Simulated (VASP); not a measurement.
Write the native input for VASP 6.6.1 that does the following.

| Property | Result |
| --- | --- |
| Task | single point |
| Functional | PBE |
| Potentials or basis | VASP PAW PBE potentials, release 64 (K_sv, Ta_pv, O) |
| Cutoff | 600 eV |
| k mesh | 6 × 6 × 6 |
| Occupations | gaussian, width 0.01 eV |
| Spin | no spin polarisation |
| Dipole correction | no |
| Further INCAR settings | ALGO = Normal; EDIFF = 1e-06; NBANDS = 27 |

The structure of KTaO3 lies in POSCAR:

```
KTaO3
1.0
    3.9883000000      0.0000000000      0.0000000000
    0.0000000000      3.9883000000      0.0000000000
    0.0000000000      0.0000000000      3.9883000000
K Ta O
1 1 3
Direct
    0.5000000000      0.5000000000      0.5000000000
    0.0000000000      0.0000000000      0.0000000000
    0.5000000000      0.0000000000      0.0000000000
    0.0000000000      0.5000000000      0.0000000000
    0.0000000000      0.0000000000      0.5000000000
```

The input as run:

INCAR

```
  ALGO = Normal
  EDIFF = 1E-6
  ENCUT = 600
  GGA = PE
  GGA_COMPAT = False
  ISIF = 2
  ISMEAR = 0
  LASPH = True
  LCHARG = False
  LREAL = False
  LWAVE = False
  NBANDS = 27
  NELM = 120
  PREC = Accurate
  SIGMA = 0.01
```

KPOINTS

```
k-points
0
Gamma
  6 6 6
```

Potentials or basis: VASP PAW PBE potentials, release 64 (K_sv, Ta_pv, O).

Run with:

```bash
$ cat potpaw_PBE.64/K_sv/POTCAR potpaw_PBE.64/Ta_pv/POTCAR potpaw_PBE.64/O/POTCAR > POTCAR
$ mpirun -np 1 vasp_std > vasp.out
```

It gave:

| Item | Value |
| --- | --- |
| Pressure | 5.9 GPa |
| Band gap on the k mesh | 2.18 eV (least direct gap 2.80 eV) |

Caveat: the cell stands under pressure; spin-orbit coupling is left out, which moves the levels of the heavy elements.

Run time: 37 s on 1 thread of Intel Xeon 8481C (shared host), peak memory 0.2 GiB.
